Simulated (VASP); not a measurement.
Crystal: Fe.

```
CELL_PARAMETERS angstrom
-1.43024 1.43024 1.43024
1.43024 -1.43024 1.43024
1.43024 1.43024 -1.43024
ATOMIC_POSITIONS crystal
Fe 0.00000 0.00000 0.00000
```

Base run:

* Program: VASP 6.6.1
* Functional: PBE
* Potentials or basis: VASP PAW PBE potentials, release 64 (Fe)
* Cutoff: 600 eV
* k mesh: 13 × 13 × 13
* Occupations: tetrahedron
* Spin: no spin polarisation

Its results: band gap on the k mesh zero (bands 4 and 5 overlap by 1.68 eV); pressure -23.1 GPa.

Q: The run is repeated on the same cell with these changes: occupations from tetrahedron to fermi-dirac, width 0.1 eV. What comes out?

A: Band gap on the k mesh zero (bands 4 and 5 overlap by 1.68 eV); pressure -21.9 GPa.

Caveats: the cell stands under tension; the run has no spin polarisation; tetrahedron occupations give inexact forces and stress in metals (at least some runs).

Timing: of two timed runs behind this (PBE single point), the shorter took 5.6 s of wall time and the longer 14 s, on one MPI rank of Intel Xeon 8481C. Launch command: `mpirun -np 1 vasp_std > vasp.out`. The hosts were shared with other jobs, which can slow a run.
